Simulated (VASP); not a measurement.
# V2O3 (C2) in VASP: single point with PBE+U

Aim: the single point of V2O3 with PBE+U.

Everything below comes from runs of VASP 6.6.1. Logs are shortened: lines on timing, memory, paths and dates and some standing lists are left out, and cuts for length are marked.

**1. The cell of the first run**

Symmetry: C2, No. 5, monoclinic system. Conventional cell: a = 8.854 Å, b = 5.112 Å, c = 5.525 Å, α = 90.00°, β = 122.24°, γ = 90.00°. Within 2.6 Å of V (site symmetry 1) lie 6 O at 2.00 to 2.11 Å. V (site symmetry 1) has 6 O at 1.99 to 2.11 Å within 2.6 Å. O (site symmetry 1) has 4 V at 1.99 to 2.11 Å and 2 O at 2.68 to 2.69 Å within 2.7 Å. Within 2.7 Å of O (site symmetry 2) lie 4 V at 2.01 to 2.10 Å and 2 O at 2.68 Å. Within 2.7 Å of O (site symmetry 1) lie 4 V at 2.00 to 2.11 Å and 2 O at 2.67 to 2.69 Å. O (site symmetry 2) has 4 V at 2.01 to 2.10 Å and 2 O at 2.69 Å within 2.7 Å.

**2. Single point, PBE+U, collinear spin, antiferromagnetic start**

INCAR reads:

```
SYSTEM = V2O3
ALGO = Normal
EDIFF = 1E-6
ENCUT = 600
GGA = PE
GGA_COMPAT = .FALSE.
ISIF = 2
ISMEAR = 0
ISPIN = 2
LASPH = .TRUE.
LCHARG = .TRUE.
LDAU = .TRUE.
LDAUJ = 0 0
LDAUL = 2 -1
LDAUPRINT = 1
LDAUTYPE = 2
LDAUU = 3.25 0
LELF = .TRUE.
LMAXMIX = 4
LORBIT = 11
LREAL = .FALSE.
LVHAR = .TRUE.
LWAVE = .FALSE.
MAGMOM = 2 2 -2 -2 0 0 0 0 0 0
NBANDS = 59
NELM = 200
PREC = Accurate
SIGMA = 0.05
```

KPOINTS reads:

```
k-points
0
G
  3 3 3
  0 0 0
```

POSCAR reads:

```
V2O3
1.0
    2.5542538912      1.4746991717      4.6724696296
   -2.5576142126      1.4750214114      4.6740975200
   -0.0014010929     -2.9524695869      4.6740975200
V O
4 6
Direct
    0.3514920484      0.3505836026      0.3516257715
    0.1485079516      0.1483742285      0.1494163974
    0.6491256349      0.6478465553      0.6493258347
    0.8508743651      0.8506741653      0.8521534447
    0.5535255302      0.9465928677      0.2473369664
    0.2500000000      0.5522893129      0.9477106871
    0.9464744698      0.2526630336      0.5534071323
    0.4473397927      0.0524175640      0.7473072847
    0.7500000000      0.4458659550      0.0541340450
    0.0526602073      0.7526927153      0.4475824360
```

Potentials or basis: VASP PAW PBE potentials, release 64 (V_sv, O).

Launch:

```bash
cat potpaw_PBE.64/V_sv/POTCAR potpaw_PBE.64/O/POTCAR > POTCAR
mpirun -np 1 vasp_std > vasp.out
```

OUTCAR:

```text
SYSTEM = V2O3
   EDIFF = 1E-6
   ENCUT = 600
   GGA = PE
   ISIF = 2
   ISMEAR = 0
   ISPIN = 2
   LASPH = .TRUE.
   LORBIT = 11
   LREAL = .FALSE.
   NELM = 200
   PREC = Accurate

 ion  position               nearest neighbor table
   1  0.351  0.351  0.352-   8 2.00   9 2.01  10 2.02   7 2.09   6 2.10   5 2.11   2 2.84
   2  0.149  0.148  0.149-  10 2.00   9 2.01   8 2.02   5 2.09   6 2.10   7 2.11   1 2.84
   3  0.649  0.648  0.649-   7 1.99   6 2.01   5 2.02   8 2.09   9 2.10  10 2.11   4 2.84
   4  0.851  0.851  0.852-   5 1.99   6 2.01   7 2.02  10 2.09   9 2.10   8 2.11   3 2.84
   5  0.554  0.947  0.247-   4 1.99   3 2.02   2 2.09   1 2.11
   6  0.250  0.552  0.948-   4 2.01   3 2.01   1 2.10   2 2.10
   7  0.946  0.253  0.553-   3 1.99   4 2.02   1 2.09   2 2.11
   8  0.447  0.052  0.747-   1 2.00   2 2.02   3 2.09   4 2.11
   9  0.750  0.446  0.054-   2 2.01   1 2.01   3 2.10   4 2.10
  10  0.053  0.753  0.448-   2 2.00   1 2.02   4 2.09   3 2.11

  LATTYP: Found a base centered monoclinic cell.
 ALAT       =     8.8536936363
 B/A-ratio  =     0.5774342833
 C/A-ratio  =     0.6240874900
 COS(beta)  =    -0.5334704369

  Lattice vectors:

 A1 = (  -5.1118681038,   0.0003222397,   0.0016278904)
 A2 = (  -2.5556549841,  -4.4271687586,   0.0016278904)
 A3 = (   2.5542538912,   1.4746991717,   4.6724696296)

Analysis of symmetry for initial positions (statically):
=====================================================================
 Subroutine PRICEL returns:
 Original cell was already a primitive cell.

 Routine SETGRP: Setting up the symmetry group for a
 base centered monoclinic supercell.

 Subroutine GETGRP returns: Found  2 space group operations
 (whereof  1 operations were pure point group operations)
 out of a pool of  4 trial point group operations.

The static configuration has the point symmetry C_1 .
 The point group associated with its full space group is C_2 .

Analysis of symmetry for dynamics (positions and initial velocities):
=====================================================================
 Subroutine PRICEL returns:
 Original cell was already a primitive cell.

 Routine SETGRP: Setting up the symmetry group for a
 base centered monoclinic supercell.

 Subroutine GETGRP returns: Found  2 space group operations
 (whereof  1 operations were pure point group operations)
 out of a pool of  4 trial point group operations.

The dynamic configuration has the point symmetry C_1 .
 The point group associated with its full space group is C_2 .

Analysis of structural, dynamic, and magnetic symmetry:
=====================================================================
 Subroutine PRICEL returns:
 Original cell was already a primitive cell.

 Routine SETGRP: Setting up the symmetry group for a
 base centered monoclinic supercell.

 Subroutine GETGRP returns: Found  2 space group operations
 (whereof  1 operations were pure point group operations)
 out of a pool of  4 trial point group operations.

The overall configuration has the point symmetry C_1 .
 The point group associated with its full space group is C_2 .

 Subroutine INISYM returns: Found  2 space group operations
 (whereof  1 operations are pure point group operations),
 and found     1 'primitive' translations

----------------------------------------------------------------------------------------

                                     Primitive cell

  volume of cell :     105.7715

  direct lattice vectors                    reciprocal lattice vectors
     2.554253891  1.474699172  4.672469630     0.195653063  0.112960348  0.071411886
    -2.557614213  1.475021411  4.674097520    -0.195593382  0.112935663  0.071279014
    -0.001401093 -2.952469587  4.674097520     0.000008462 -0.225856669  0.071279014

  length of vectors
     5.525479439  5.528495840  5.528495840     0.236938428  0.236837356  0.236837356

  position of ions in fractional coordinates (direct lattice)
     0.351492048  0.350583603  0.351625771
     0.148507952  0.148374229  0.149416397
     0.649125635  0.647846555  0.649325835
     0.850874365  0.850674165  0.852153445
     0.553525530  0.946592868  0.247336966
     0.250000000  0.552289313  0.947710687
     0.946474470  0.252663034  0.553407132
     0.447339793  0.052417564  0.747307285
     0.750000000  0.445865955  0.054134045
     0.052660207  0.752692715  0.447582436

  ion indices of the primitive-cell ions
   primitive index   ion index
                 1           1
[... 70 lines left out ...]
   IBRION =     -1    ionic relax: 0-MD 1-quasi-New 2-CG
   NFREE  =      0    steps in history (QN), initial steepest desc. (CG)
   ISIF   =      2    stress and relaxation
   ISYM   =      2    0-nonsym 1-usesym 2-fastsym
   POTIM  = 0.5000    time-step for ionic-motion
   TEBEG  =    0.0;   TEEND  =   0.0 temperature during run
   PSTRESS=    0.0 pullay stress
   NELECT =      88.0000    total number of electrons
   NUPDOWN=      -1.0000    fix difference up-down
   EMIN   =  10.00;   EMAX   =-10.00  energy-range for DOS
   EFERMI =   0.00;   METHOD = LEGACY
   ISMEAR =     0;   SIGMA  =   0.05  broadening in eV -4-tet -1-fermi 0-gaus
   EFERMI_NEDOS =   21; number of points for ismear=-14 and -15
   IALGO  =     38    algorithm
   IMIX   =      4    mixing-type and parameters
     AMIX     =   0.40;   BMIX     =  1.00
     AMIX_MAG =   1.60;   BMIX_MAG =  1.00
  volume/ion in A,a.u.               =      10.58        71.38
  Fermi-wavevector in a.u.,A,eV,Ry     =   1.539735  2.909678 32.256493  2.370785
  Thomas-Fermi vector in A             =   2.645921
   LORBIT       =     11    0 simple, 1 ext, 2 COOP (PROOUT), +10 PAW based schemes
 LDA+U is selected, type is set to LDAUTYPE =  2
   angular momentum for each species LDAUL =     2   -1
   U (eV)           for each species LDAUU =   3.2  0.0
   J (eV)           for each species LDAUJ =   0.0  0.0
   GGA     = PE    functional components
   LHFCALC =     F    Hartree Fock is set to
   AEXX    =    0.0000 exact exchange contribution
   IVDW    =     0    specifies the selected vdW correction
   LEPSILON=     F    determine dielectric tensor
   LRPA    =     F    only Hartree local field effects (RPA)
 spin polarized calculation
 Gauss-broadening in eV      SIGMA  =   0.05
  energy-cutoff  :      600.00
  volume of cell :      105.77
 maximum number of plane-waves:      3535
 NGX is ok and might be reduce to    48
   NGX = 23   NGY = 23   NGZ = 23

 number of electron      88.0000004 magnetization      -0.0000013

atom =   1  type =  1  l = 2

 onsite density matrix

spin component  1
[... 116 lines left out ...]
  o =  0.0426  v =  0.7350  0.4706  0.1119  0.3455 -0.3261  0.0000  0.0000  0.0000  0.0000  0.0000      0.0000  0.0000  0.0000  0.0000  0.0000  0.0000  0.0000  0.0000  0.0000  0.0000
  o =  0.0442  v =  0.3277  0.3351  0.0660 -0.4736  0.7428  0.0000  0.0000  0.0000  0.0000  0.0000      0.0000  0.0000  0.0000  0.0000  0.0000  0.0000  0.0000  0.0000  0.0000  0.0000
  o =  0.0726  v =  0.1009  0.0806 -0.9915  0.0082  0.0124  0.0000  0.0000  0.0000  0.0000  0.0000      0.0000  0.0000  0.0000  0.0000  0.0000  0.0000  0.0000  0.0000  0.0000  0.0000
  o =  0.0885  v =  0.0000  0.0000  0.0000  0.0000  0.0000  0.0947  0.0882 -0.9914  0.0007  0.0176      0.0000  0.0000  0.0000  0.0000  0.0000  0.0000  0.0000  0.0000  0.0000  0.0000
  o =  0.1813  v =  0.2610 -0.5115 -0.0033  0.6328  0.5194  0.0000  0.0000  0.0000  0.0000  0.0000      0.0000  0.0000  0.0000  0.0000  0.0000  0.0000  0.0000  0.0000  0.0000  0.0000
  o =  0.1896  v = -0.5235  0.6310  0.0055  0.5057  0.2683  0.0000  0.0000  0.0000  0.0000  0.0000      0.0000  0.0000  0.0000  0.0000  0.0000  0.0000  0.0000  0.0000  0.0000  0.0000
  o =  0.2182  v =  0.0000  0.0000  0.0000  0.0000  0.0000 -0.3789  0.5286  0.0007 -0.5220 -0.5518      0.0000  0.0000  0.0000  0.0000  0.0000  0.0000  0.0000  0.0000  0.0000  0.0000
  o =  0.2275  v =  0.0000  0.0000  0.0000  0.0000  0.0000  0.5706 -0.5078  0.0019 -0.5092 -0.3966      0.0000  0.0000  0.0000  0.0000  0.0000  0.0000  0.0000  0.0000  0.0000  0.0000
  o =  0.9132  v =  0.0000  0.0000  0.0000  0.0000  0.0000  0.5525  0.5754  0.1125 -0.3349  0.4887      0.0000  0.0000  0.0000  0.0000  0.0000  0.0000  0.0000  0.0000  0.0000  0.0000
  o =  0.9144  v =  0.0000  0.0000  0.0000  0.0000  0.0000 -0.4654 -0.3519 -0.0665 -0.5967  0.5469      0.0000  0.0000  0.0000  0.0000  0.0000  0.0000  0.0000  0.0000  0.0000  0.0000

 number of electron      88.0000004 magnetization       0.0000059

 Free energy of the ion-electron system (eV)
  ---------------------------------------------------
  ext. energy  EPLUGINS =         0.00000000
  ---------------------------------------------------
  free energy    TOTEN  =       -79.94337928 eV

  energy without entropy =      -79.94337928  energy(sigma->0) =      -79.94337928

 E-fermi :   6.6070     XC(G=0): -11.6506

 val. band max:        6.1684529777   @ k =   0.3333   0.3333   0.3333
 cond. band min:       7.6421805451   @ k =   0.0000   0.0000   0.0000
 fundamental gap:      1.4737275674
 Fermi energy:         6.6070034305

 spin component 1

 k-point     1 :       0.0000    0.0000    0.0000
  band No.  band energies     occupation
      1     -58.7258      1.00000
      2     -58.7064      1.00000
      3     -56.8618      1.00000
      4     -56.8406      1.00000
      5     -32.8244      1.00000
      6     -32.6593      1.00000
[... 579 lines left out ...]
     55      10.7852      0.00000
     56      10.9524      0.00000
 Fermi energy:         6.6070034305

 spin component 2

 k-point     1 :       0.0000    0.0000    0.0000
  band No.  band energies     occupation
      1     -58.7257      1.00000
      2     -58.7063      1.00000
      3     -56.8619      1.00000
      4     -56.8407      1.00000
      5     -32.8243      1.00000
      6     -32.6591      1.00000
[... 579 lines left out ...]
     55      10.7869      0.00000
     56      10.9756      0.00000
 [bands above 56 left out]

------------------------ aborting loop because EDIFF is reached ----------------------------------------

  FORCE on cell =-STRESS in cart. coord.  units (eV):
  Direction    XX          YY          ZZ          XY          YZ          ZX
  --------------------------------------------------------------------------------------
  -------------------------------------------------------------------------------------
  Total        1.7509150      1.7564875      2.2128046     -0.0048259      0.0087512      0.0150172
  in kB       26.5220347     26.6064438     33.5185214     -0.0731005      0.1325597      0.2274735
  external PRESSURE =      28.8823333 kB  Pullay stress =       0.0000000 kB

 VOLUME and BASIS-vectors are now :
 -----------------------------------------------------------------------------
  energy-cutoff  :      600.00
  volume of cell :      105.77
      direct lattice vectors                 reciprocal lattice vectors
     2.554253891  1.474699172  4.672469630     0.195653063  0.112960348  0.071411886
    -2.557614213  1.475021411  4.674097520    -0.195593382  0.112935663  0.071279014
    -0.001401093 -2.952469587  4.674097520     0.000008462 -0.225856669  0.071279014

 POSITION                                       TOTAL-FORCE (eV/Angst)
 -----------------------------------------------------------------------------------
      0.00065     -0.00270      4.92453         0.000970      0.022318     -0.023439
     -0.00037     -0.00329      2.08580        -0.019813      0.010319      0.023439
      0.00018     -0.00426      9.09613        -0.016572      0.040139      0.023653
     -0.00354     -0.00641     11.93487        -0.026475      0.034422     -0.023653
     -1.00752      1.48227      8.16688         0.067674     -0.057767      0.057046
     -0.77531     -1.61477      8.17926        -0.055851      0.096736      0.000000
      1.77055      0.13453      8.19002         0.016190     -0.087491     -0.057046
      1.00751     -1.46939      5.82817        -0.099522     -0.068787      0.074054
      0.77526      1.60386      5.84140         0.024067     -0.041685      0.000000
     -1.79122     -0.13358      5.85626         0.109333      0.051795     -0.074054
 -----------------------------------------------------------------------------------
    total drift:                                0.000231     -0.000400     -0.000000

  FREE ENERGIE OF THE ION-ELECTRON SYSTEM (eV)
  ---------------------------------------------------
  free  energy   TOTEN  =       -79.9433792757 eV

  energy  without entropy=      -79.9433792757  energy(sigma->0) =      -79.94337928

 total charge

# of ion       s       p       d       tot
------------------------------------------
    1        2.223   6.224   2.866  11.313
    2        2.223   6.224   2.866  11.313
    3        2.223   6.224   2.866  11.313
    4        2.223   6.224   2.866  11.313
    5        1.551   3.515   0.000   5.067
    6        1.552   3.516   0.000   5.067
    7        1.551   3.515   0.000   5.067
    8        1.552   3.515   0.000   5.067
    9        1.551   3.516   0.000   5.067
   10        1.552   3.515   0.000   5.067
--------------------------------------------------
tot         18.203  45.988  11.463  75.654

 magnetization (x)

# of ion       s       p       d       tot
------------------------------------------
    1        0.013   0.015   1.826   1.855
    2        0.013   0.015   1.826   1.855
    3       -0.013  -0.015  -1.826  -1.855
    4       -0.013  -0.015  -1.826  -1.855
    5        0.001  -0.002   0.000  -0.001
    6        0.001  -0.003   0.000  -0.002
    7        0.001  -0.002   0.000  -0.001
    8       -0.001   0.003   0.000   0.002
    9       -0.001   0.002   0.000   0.000
   10       -0.001   0.003   0.000   0.002
--------------------------------------------------
tot         -0.000   0.000  -0.000   0.000
```

It took 13 min on 1 thread of AMD EPYC 7R43 (Zen 3), shared host; peak memory 0.41 GiB.

Results:

| Item | Value |
| --- | --- |
| Free energy | -79.9434 eV |
| Pressure | 2.9 GPa |
| Largest force | 0.142 eV/Å |
| Band gap on the k mesh | 1.47 eV (least direct gap 1.67 eV) |
| Net moment | 0.00 μB per cell |
| Site moments | V +1.85, -1.85 (each value once); O -0.00, +0.00 (each value once) μB |
| Valence electrons inside the program's atomic spheres | V 11.31; O 5.07 |

Forces on the atoms (eV/Å):
```
V    0.001  0.022 -0.023
V   -0.020  0.010  0.023
V   -0.017  0.040  0.024
V   -0.026  0.034 -0.024
O    0.068 -0.058  0.057
O   -0.056  0.097  0.000
O    0.016 -0.087 -0.057
O   -0.100 -0.069  0.074
O    0.024 -0.042  0.000
O    0.109  0.052 -0.074
```

Stress tensor (GPa, compression positive):
```
 2.65 -0.01  0.02
-0.01  2.66  0.01
 0.02  0.01  3.35
```

Eigenvalues of the final occupation matrices:
```csv
site,spin,trace,eigenvalues
site 1 d,1,2.36,0.09 0.22 0.23 0.91 0.91
site 1 d,2,0.53,0.04 0.04 0.07 0.18 0.19
site 2 d,1,2.36,0.09 0.22 0.23 0.91 0.91
site 2 d,2,0.53,0.04 0.04 0.07 0.18 0.19
site 3 d,1,0.53,0.04 0.04 0.07 0.18 0.19
site 3 d,2,2.36,0.09 0.22 0.23 0.91 0.91
site 4 d,1,0.53,0.04 0.04 0.07 0.18 0.19
site 4 d,2,2.36,0.09 0.22 0.23 0.91 0.91
```

Caveat: the k points lie up to 0.50 Å⁻¹ apart; an odd mesh through Γ misses points on the zone boundary, where band edges can lie.
